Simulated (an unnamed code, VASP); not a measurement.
# WSe2: VASP beside the unnamed code

```
Se W
1.0
     3.23531    0.00000    0.00000
    -1.61766    2.80186    0.00000
     0.00000    0.00000   26.14000
Se W
2 1
Direct
  0.66667 0.33333 0.29875
  0.66667 0.33333 0.42725
  0.33333 0.66667 0.36311
```

Alike in both runs: task single point; functional PBEsol; k mesh 12 × 12 × 1; occupations gaussian, width 0.04 eV; non-collinear spin, spin-orbit coupling.

|  | VASP | unnamed code |
| --- | --- | --- |
| version | VASP 6.6.1 | unnamed code |
| potentials or method | VASP PAW PBE potentials, release 64 (Se, W_sv) | plane waves, PAW |
| plane-wave cutoff (eV) | 400 | 420 |
| valence electrons in the cell | 26 | 46 |

```csv
,VASP,unnamed code,unnamed code less VASP
rms of the force components (eV/Å),0.108,0.070,-0.0386
```

VASP's potentials were made for PBE, not for PBEsol. VASP's potentials hold 26 valence electrons a cell and the unnamed code's 46, so a difference there can come from the potentials and not from the codes.

Run times:

|  | VASP | unnamed code |
| --- | --- | --- |
| wall time | not given | 23 s |
| run on | 1 core | 2 threads |
| processor | AMD EPYC 7R43 (Zen 3) | Intel Xeon 6975P-C (Granite Rapids) |
| launch command | `mpirun -np 1 vasp_ncl > vasp.out` | `dft run input.yaml --threads 2 --pin off --max-ram 5120MiB --backend cpu --events-out ev --progress --plain --runs-dir out` |

Each time is that of a single run on a host shared with other jobs, which can slow it. A time includes anything else that the run computed. The unnamed code was a development build. These times show the scale of the cost.
